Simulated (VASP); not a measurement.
## Al4Co: single point with PBE

Al4Co:

```
CELL_PARAMETERS angstrom
-1.35088 1.35088 9.10068
1.35088 -1.35088 9.10068
1.35088 1.35088 -9.10068
ATOMIC_POSITIONS crystal
Al 0.80597 0.80597 0.00000
Al 0.41833 0.41833 0.00000
Al 0.19403 0.19403 0.00000
Al 0.58167 0.58167 0.00000
Co 0.00000 0.00000 0.00000
```

```yaml
Program: VASP 6.6.1
Task: single point
Functional: PBE
Potentials_or_basis: VASP PAW PBE potentials, release 64 (Al, Co)
Cutoff: 520 eV
k_mesh: 14 × 14 × 14
Occupations: gaussian, width 0.1 eV
Spin: no spin polarisation
```

* Pressure: 11.9 GPa
* Largest force: 0.003 eV/Å
* Band gap on the k mesh: zero (an odd number of electrons rules out a gap without spin polarisation)

Forces on the atoms (eV/Å):
```
Al   0.000  0.000  0.003
Al   0.000  0.000  0.001
Al   0.000  0.000 -0.003
Al   0.000  0.000 -0.001
Co   0.000  0.000  0.000
```

Levels at points of the mesh, in eV from the Fermi level:
| k point | band 6 | band 7 | band 8 | band 9 | band 10 | band 11 | band 12 | band 13 | band 14 | band 15 |
| --- | --- | --- | --- | --- | --- | --- | --- | --- | --- | --- |
| (0.00, 0.00, 0.00) | -2.82 | -1.56 | -1.13 | -1.13 | -0.50 | 3.60 | 5.54 | 6.31 | 7.54 | 7.54 |
| (0.50, 0.00, 0.00) | -4.27 | -3.00 | -1.81 | -1.57 | -1.42 | -0.93 | -0.12 | 1.17 | 1.82 | 4.09 |
| (0.50, 0.50, 0.00) | -1.99 | -1.83 | -0.68 | -0.68 | -0.45 | -0.02 | 0.11 | 0.47 | 1.45 | 1.46 |
| (0.50, 0.50, 0.50) | -2.79 | -1.34 | -1.13 | -1.13 | -0.50 | 1.49 | 6.40 | 7.23 | 7.23 | 7.46 |

Wall time 38 min on 1 thread of AMD EPYC 9R45 96-Core Processor (Zen 5), with other jobs on the host, peak memory 0.87 GiB.

Caveat: the cell stands under pressure; the run has no spin polarisation. Spin polarisation is off, so any magnetic state and its effect on volume and gap are missing.
